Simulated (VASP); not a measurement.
# YH2Rh3 (C2/m) in VASP: single point with PBE

Aim: the single point of YH2Rh3 with PBE.

All numbers are computed with VASP 6.6.1; they aren't measurements. Logs are shortened: lines on timing, memory, paths and dates and some standing lists are left out, and cuts for length are marked.

### Step 1. The cell of the first run

It takes space group C2/m (No. 12, monoclinic). Conventional cell: a = 5.435 Å, b = 9.403 Å, c = 3.101 Å, α = 90.00°, β = 90.38°, γ = 90.00°. H (site symmetry 2) has 6 Rh at 2.19 to 2.21 Å within 2.9 Å. Y (site symmetry 2/m) has 2 Y at 3.10 Å and 12 Rh at 3.12 to 3.14 Å and 6 H at 3.12 to 3.14 Å within 4.1 Å. Rh (site symmetry -1) has 4 H at 2.19 to 2.21 Å and 4 Rh at 2.72 Å within 2.9 Å. Rh (site symmetry 2/m) has 4 H at 2.21 Å and 4 Rh at 2.72 Å within 2.9 Å.

### Step 2. Single point, PBE

Contents of INCAR:

```
SYSTEM = YH2Rh3
ALGO     = Normal         ! electronic algorithm
EDIFF    = 1E-6           ! SCF threshold, eV
ENCUT    = 500            ! plane-wave cutoff, eV
GGA      = PE             ! functional
GGA_COMPAT= .False.      
ISIF     = 2              ! what is computed and relaxed
ISMEAR   = -1             ! smearing method
LASPH    = .True.         ! aspherical terms in the spheres
LCHARG   = .False.        ! write CHGCAR
LREAL    = .False.        ! projectors in reciprocal space
LWAVE    = .False.        ! write WAVECAR
NBANDS   = 38             ! bands
NELM     = 120            ! most SCF steps
PREC     = Accurate       ! precision mode
SIGMA    = 0.0309         ! smearing width, eV
```

Contents of KPOINTS:

```
k-points
0
Gamma
  4 4 6
  0 0 0
```

Contents of POSCAR:

```
YH2Rh3
1.0
    2.7173440000      4.7013260000      0.0000000000
    2.7173440000     -4.7013260000      0.0000000000
    0.0205600000      0.0000000000     -3.1004640000
H Y Rh
2 1 3
Direct
    0.3320000000      0.6680000000      0.0000000000
    0.6680000000      0.3320000000      0.0000000000
    0.0000000000      0.0000000000      0.0000000000
    0.5000000000      0.0000000000      0.5000000000
    0.0000000000      0.5000000000      0.5000000000
    0.5000000000      0.5000000000      0.5000000000
```

Potentials or basis: VASP PAW PBE potentials, release 64 (H, Y_sv, Rh_pv).

Launch:

```console
$ cat potpaw_PBE.64/H/POTCAR potpaw_PBE.64/Y_sv/POTCAR potpaw_PBE.64/Rh_pv/POTCAR > POTCAR
$ mpirun -np 1 vasp_std > vasp.out
```

OUTCAR:

```text
SYSTEM = YH2Rh3
   EDIFF = 1E-6
   ENCUT = 500
   GGA = PE
   ISIF = 2
   ISMEAR = -1
   LASPH = .True.
   LREAL = .False.
   NELM = 120
   PREC = Accurate

 ion  position               nearest neighbor table
   1  0.332  0.668  0.000-
   2  0.668  0.332  0.000-
   3  0.000  0.000  0.000-   6 3.12   6 3.12   4 3.12   5 3.12   4 3.12   5 3.12   5 3.13   4 3.13
                             4 3.13   5 3.13   6 3.14   6 3.14
   4  0.500  0.000  0.500-   6 2.72   6 2.72   5 2.72   5 2.72   3 3.12   3 3.12   3 3.13   3 3.13

   5  0.000  0.500  0.500-   6 2.72   6 2.72   4 2.72   4 2.72   3 3.12   3 3.12   3 3.13   3 3.13

   6  0.500  0.500  0.500-   4 2.72   5 2.72   4 2.72   5 2.72   3 3.12   3 3.12   3 3.14   3 3.14

  LATTYP: Found a base centered monoclinic cell.
 ALAT       =     5.4346880000
 B/A-ratio  =     1.7301180859
 C/A-ratio  =     0.5705078504
 COS(beta)  =    -0.0066311197

  Lattice vectors:

 A1 = (  -2.7173440000,  -4.7013260000,   0.0000000000)
 A2 = (  -2.7173440000,   4.7013260000,   0.0000000000)
 A3 = (   0.0205600000,   0.0000000000,  -3.1004640000)

Analysis of symmetry for initial positions (statically):
=====================================================================
 Subroutine PRICEL returns:
 Original cell was already a primitive cell.

 Routine SETGRP: Setting up the symmetry group for a
 base centered monoclinic supercell.

 Subroutine GETGRP returns: Found  4 space group operations
 (whereof  4 operations were pure point group operations)
 out of a pool of  4 trial point group operations.

The static configuration has the point symmetry C_2h.

Analysis of symmetry for dynamics (positions and initial velocities):
=====================================================================
 Subroutine PRICEL returns:
 Original cell was already a primitive cell.

 Routine SETGRP: Setting up the symmetry group for a
 base centered monoclinic supercell.

 Subroutine GETGRP returns: Found  4 space group operations
 (whereof  4 operations were pure point group operations)
 out of a pool of  4 trial point group operations.

The dynamic configuration has the point symmetry C_2h.

 Subroutine INISYM returns: Found  4 space group operations
 (whereof  4 operations are pure point group operations),
 and found     1 'primitive' translations

----------------------------------------------------------------------------------------

                                     Primitive cell

  volume of cell :      79.2176

  direct lattice vectors                    reciprocal lattice vectors
     2.717344000  4.701326000  0.000000000     0.184003203  0.106352974  0.001220174
     2.717344000 -4.701326000  0.000000000     0.184003203 -0.106352974  0.001220174
     0.020560000  0.000000000 -3.100464000     0.000000000  0.000000000 -0.322532369

  length of vectors
     5.430140382  5.430140382  3.100532169     0.212531463  0.212531463  0.322532369

  position of ions in fractional coordinates (direct lattice)
     0.332000000  0.668000000  0.000000000
     0.668000000  0.332000000  0.000000000
     0.000000000  0.000000000  0.000000000
     0.500000000  1.000000000  0.500000000
     1.000000000  0.500000000  0.500000000
     0.500000000  0.500000000  0.500000000

  ion indices of the primitive-cell ions
   primitive index   ion index
                 1           1
                 2           2
                 3           3
                 4           4
                 5           5
                 6           6

----------------------------------------------------------------------------------------

 KPOINTS: k-points

Automatic generation of k-mesh.
 Grid dimensions read from file:
 generate k-points for:    4    4    6

 Generating k-lattice:

  Cartesian coordinates                     Fractional coordinates (reciprocal lattice)
     0.046000801  0.026588243  0.000305044     0.250000000  0.000000000 -0.000000000
     0.046000801 -0.026588243  0.000305044     0.000000000  0.250000000 -0.000000000
     0.000000000  0.000000000 -0.053755395     0.000000000  0.000000000  0.166666667

  Length of vectors
     0.053132866  0.053132866  0.053755395

  Shift w.r.t. Gamma in fractional coordinates (k-lattice)
     0.000000000  0.000000000  0.000000000

 Subroutine IBZKPT returns following result:
 ===========================================

 Found     34 irreducible k-points:

 Following reciprocal coordinates:
            Coordinates               Weight
  0.000000  0.000000  0.000000      1.000000
  0.250000 -0.000000  0.000000      4.000000
  0.500000 -0.000000  0.000000      2.000000
  0.250000  0.250000  0.000000      2.000000
  0.500000  0.250000 -0.000000      4.000000
 -0.250000  0.250000  0.000000      2.000000
[... 16 lines left out ...]
  0.500000  0.250000  0.333333      4.000000
 -0.250000  0.250000  0.333333      4.000000
 [... further k-points ...]
   k-points           NKPTS =     34   k-points in BZ     NKDIM =     34   number of bands    NBANDS=     38
   number of dos      NEDOS =    301   number of ions     NIONS =      6
   total plane-waves  NPLWV =  38400
   dimension x,y,z NGX =    40 NGY =   40 NGZ =   24
   dimension x,y,z NGXF=    80 NGYF=   80 NGZF=   48
   ions per type =               2   1   3
   NGX,Y,Z   is equivalent  to a cutoff of  12.25, 12.25, 12.87 a.u.
   NGXF,Y,Z  is equivalent  to a cutoff of  24.49, 24.49, 25.74 a.u.
 SYSTEM =  YH2Rh3
   PREC   = accura    normal or accurate (medium, high low for compatibility)
   ISTART =      0    job   : 0-new  1-cont  2-samecut
   ICHARG =      2    charge: 1-file 2-atom 10-const
   ISPIN  =      1    spin polarized calculation?
   LNONCOLLINEAR =      F non collinear calculations
   LSORBIT =      F    spin-orbit coupling
   LASPH  =      T    aspherical Exc in radial PAW
   ENCUT  =  500.0 eV  36.75 Ry    6.06 a.u.   9.90  9.90  5.65*2*pi/ulx,y,z
   NELM   =    120;   NELMIN=  2; NELMDL= -5     # of ELM steps
   EDIFF  = 0.1E-05   stopping-criterion for ELM
   LREAL  =      F    real-space projection
   EDIFFG = 0.1E-04   stopping-criterion for IOM
   NSW    =      0    number of steps for IOM
   IBRION =     -1    ionic relax: 0-MD 1-quasi-New 2-CG
   NFREE  =      0    steps in history (QN), initial steepest desc. (CG)
   ISIF   =      2    stress and relaxation
   ISYM   =      2    0-nonsym 1-usesym 2-fastsym
   POTIM  = 0.5000    time-step for ionic-motion
   TEBEG  =    0.0;   TEEND  =   0.0 temperature during run
   PSTRESS=    0.0 pullay stress
   NELECT =      58.0000    total number of electrons
   NUPDOWN=      -1.0000    fix difference up-down
   EMIN   =  10.00;   EMAX   =-10.00  energy-range for DOS
   EFERMI =   0.00;   METHOD = LEGACY
   ISMEAR =    -1;   SIGMA  =   0.03  broadening in eV -4-tet -1-fermi 0-gaus
   EFERMI_NEDOS =   21; number of points for ismear=-14 and -15
   IALGO  =     38    algorithm
   IMIX   =      4    mixing-type and parameters
     AMIX     =   0.40;   BMIX     =  1.00
     AMIX_MAG =   1.60;   BMIX_MAG =  1.00
  volume/ion in A,a.u.               =      13.20        89.10
  Fermi-wavevector in a.u.,A,eV,Ry     =   1.475515  2.788319 29.621846  2.177144
  Thomas-Fermi vector in A             =   2.590155
   LORBIT       =      0    0 simple, 1 ext, 2 COOP (PROOUT), +10 PAW based schemes
   GGA     = PE    functional components
   LHFCALC =     F    Hartree Fock is set to
   AEXX    =    0.0000 exact exchange contribution
   IVDW    =     0    specifies the selected vdW correction
   LEPSILON=     F    determine dielectric tensor
   LRPA    =     F    only Hartree local field effects (RPA)
 non-spin polarized calculation
  energy-cutoff  :      500.00
  volume of cell :       79.22
 maximum number of plane-waves:      2026
   NGX = 19   NGY = 19   NGZ = 11

 number of electron      57.9999993 magnetization

 Free energy of the ion-electron system (eV)
  ---------------------------------------------------
  ext. energy  EPLUGINS =         0.00000000
  ---------------------------------------------------
  free energy    TOTEN  =       -35.71479314 eV

  energy without entropy =      -35.68287237  energy(sigma->0) =      -35.69883275

 E-fermi :   7.1616     XC(G=0): -12.0469

 val. band max:        7.1594706870   @ k =   0.0000   0.0000   0.1667
 cond. band min:       7.1823507975   @ k =  -0.2500   0.0000   0.3333
 fundamental gap:      0.0228801105
 Fermi energy:         7.1615621445

 k-point     1 :       0.0000    0.0000    0.0000
  band No.  band energies     occupation
      1     -38.9508      2.00000
      2     -38.7431      2.00000
      3     -38.7423      2.00000
      4     -38.4997      2.00000
      5     -38.4671      2.00000
      6     -38.4669      2.00000
[... 30 lines left out ...]
     37      12.7363      0.00000
     38      12.9491      0.00000

 k-point     2 :       0.2500   -0.0000    0.0000
  band No.  band energies     occupation
      1     -38.9017      2.00000
      2     -38.7346      2.00000
      3     -38.7058      2.00000
      4     -38.5300      2.00000
      5     -38.5284      2.00000
      6     -38.4743      2.00000
[... 30 lines left out ...]
     37      12.5838      0.00000
     38      13.2211      0.00000

 k-point     3 :       0.5000   -0.0000    0.0000
  band No.  band energies     occupation
      1     -38.8429      2.00000
      2     -38.6784      2.00000
      3     -38.6476      2.00000
      4     -38.6182      2.00000
      5     -38.6158      2.00000
      6     -38.4767      2.00000
[... 30 lines left out ...]
     37      12.4436      0.00000
[... 781 lines left out ...]
 k-point    23 :       0.5000    0.2500    0.3333
  band No.  band energies     occupation
      1     -38.8184      2.00000
      2     -38.7246      2.00000
      3     -38.6346      2.00000
      4     -38.6228      2.00000
      5     -38.5335      2.00000
      6     -38.5072      2.00000
[... 30 lines left out ...]
     37      13.1684      0.00000
     38      13.1839      0.00000

 k-point    24 :      -0.2500    0.2500    0.3333
  band No.  band energies     occupation
      1     -38.8927      2.00000
      2     -38.7266      2.00000
      3     -38.6997      2.00000
      4     -38.5243      2.00000
      5     -38.5233      2.00000
      6     -38.4794      2.00000
[... 30 lines left out ...]
     37      13.3459      0.00000
     38      13.7712      0.00000

 [... further k-points ...]

------------------------ aborting loop because EDIFF is reached ----------------------------------------

  FORCE on cell =-STRESS in cart. coord.  units (eV):
  Direction    XX          YY          ZZ          XY          YZ          ZX
  --------------------------------------------------------------------------------------
  -------------------------------------------------------------------------------------
  Total       -5.1236284     -5.1225235     -5.2014961      0.0000000      0.0000000     -0.0504377
  in kB     -103.6254730   -103.6031266   -105.2003499      0.0000000      0.0000000     -1.0201043
  external PRESSURE =    -104.1429832 kB  Pullay stress =       0.0000000 kB

 VOLUME and BASIS-vectors are now :
 -----------------------------------------------------------------------------
  energy-cutoff  :      500.00
  volume of cell :       79.22
      direct lattice vectors                 reciprocal lattice vectors
     2.717344000  4.701326000  0.000000000     0.184003203  0.106352974  0.001220174
     2.717344000 -4.701326000  0.000000000     0.184003203 -0.106352974  0.001220174
     0.020560000  0.000000000 -3.100464000     0.000000000  0.000000000 -0.322532369

 POSITION                                       TOTAL-FORCE (eV/Angst)
 -----------------------------------------------------------------------------------
      2.71734     -1.57965      0.00000        -0.000000     -0.013396      0.000000
      2.71734      1.57965      0.00000         0.000000      0.013396     -0.000000
      0.00000      0.00000      0.00000         0.000000     -0.000000      0.000000
      1.36895      2.35066     -1.55023         0.000000     -0.000000      0.000000
      1.36895     -2.35066     -1.55023         0.000000     -0.000000      0.000000
      2.72762      0.00000     -1.55023         0.000000      0.000000      0.000000
 -----------------------------------------------------------------------------------
    total drift:                                0.000000     -0.000000      0.000000

  FREE ENERGIE OF THE ION-ELECTRON SYSTEM (eV)
  ---------------------------------------------------
  free  energy   TOTEN  =       -35.7147931386 eV

  energy  without entropy=      -35.6828723698  energy(sigma->0) =      -35.69883275
```

Run time: 1.8 min. Hardware: 1 thread of Intel Xeon 8481C, shared host; peak memory 0.25 GiB.

What came out:

| Item | Value |
| --- | --- |
| Free energy | -35.7148 eV |
| Pressure | -10.4 GPa |
| Largest force | 0.013 eV/Å |
| Band gap on the k mesh | zero (bands 29 and 30 overlap by 1.31 eV) |

Forces in eV/Å, atoms in the order of the input:
```
H    0.000 -0.013  0.000
H    0.000  0.013  0.000
Y    0.000  0.000  0.000
Rh   0.000  0.000  0.000
Rh   0.000  0.000  0.000
Rh   0.000  0.000  0.000
```

Caveat: the cell stands under tension.

The gap in the log of VASP goes by the Fermi energy; the results here count the filled bands.